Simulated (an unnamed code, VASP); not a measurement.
## One calculation of GaSb, two programs

POSCAR

```
GaSb
1.0
    0.0000000000      3.0658787979      3.0045612220
    3.0658787979      0.0000000000      3.0045612220
    3.0658787979      3.0658787979      0.0000000000
Ga Sb
1 1
Direct
    0.0000000000      0.0000000000      0.0000000000
    0.2500000000      0.2500000000      0.2500000000
```

File INCAR.step1:

```
  PREC = Accurate
  ENCUT = 550
  ISMEAR = -1
  SIGMA = 0.02
  LREAL = False
  LASPH = True
  NELM = 120
  NBANDS = 21
  GGA = PE
  ALGO = Normal
  EDIFF = 1E-5
  LWAVE = True
  LCHARG = False
  GGA_COMPAT = False
```

The input INCAR.step2:

```
  PREC = Accurate
  ENCUT = 550
  EDIFF = 1E-6
  ISMEAR = -1
  SIGMA = 0.02
  LREAL = False
  LASPH = True
  NELM = 120
  ALGO = Normal
  ISIF = 2
  LWAVE = False
  LCHARG = False
  METAGGA = R2SCAN
  LMIXTAU = True
  NBANDS = 21
  ISTART = 1
  GGA_COMPAT = False
```

File KPOINTS:

```
Automatic mesh
0
Gamma
  8 8 8
```

Input for the unnamed code:

```yaml
crystal:
  lattice:
    - [0.0, 3.0658787979, 3.004561222]
    - [3.0658787979, 0.0, 3.004561222]
    - [3.0658787979, 3.0658787979, 0.0]
  atoms:
    - { symbol: Ga, position: [0.0, 0.0, 0.0] }
    - { symbol: Sb, position: [0.25, 0.25, 0.25] }
kpoints:
  mp_grid: { grid: [8, 8, 8] }
  band_path:
    path:
      - [0.0, 0.0, 0.0]
      - [-0.5, -0.5, 0.0]
      - [-0.375, -0.375, 0.25]
      - [-0.375, 0.0, 0.375]
      - [0.0, 0.0, 0.5]
      - [-0.5, -0.25, 0.25]
    npoints: 1
hamiltonian:
  xc: r2scan
scf:
  occupations: { method: fermi_dirac, width: 0.02 }
  n_extra_bands: 4
output:
  forces: true
  stress: true
  eigenvalues: true
  write_density: true
  write_potential: true
  elf: true
  volumetric_format: npy
```

Change from the starting cell: uniaxial_z strain -2.0%.

Alike in both runs: task single point; functional r2SCAN; k mesh 8 × 8 × 8; occupations fermi-dirac, width 0.02 eV; no spin polarisation.

|  | VASP | unnamed code |
| --- | --- | --- |
| version | VASP 6.6.1 | unnamed code |
| potentials or method | VASP PAW PBE potentials, release 64 (Ga_d, Sb_d_GW) | plane waves, PAW |
| plane-wave cutoff (eV) | 550 | 500 |
| valence electrons in the cell | 28 | 28 |

VASP gave:

```
pressure (GPa)                                                : 1.1
traceless stress, the component that is largest in VASP (GPa) : 0.66
```

Question: What did the unnamed code give for the same quantities?

Answer: Pressure (GPa): 1.1; traceless stress, the component that is largest in VASP (GPa): 0.65.

VASP's potentials were made for PBE, not for r2SCAN.

Spin-orbit coupling is off throughout.

Time and hardware:

- unnamed code: 5.4 s of wall time on 2 threads of an AMD EPYC 7R13 (Zen 3), started by `dft run input.yaml --threads 2 --pin off --max-ram 20275MiB --backend cpu --events-out ev --progress --plain --runs-dir out`.

Each run was timed once on a host shared with other jobs, which can slow it. A run may also have computed things that aren't shown. The unnamed code was a development build.
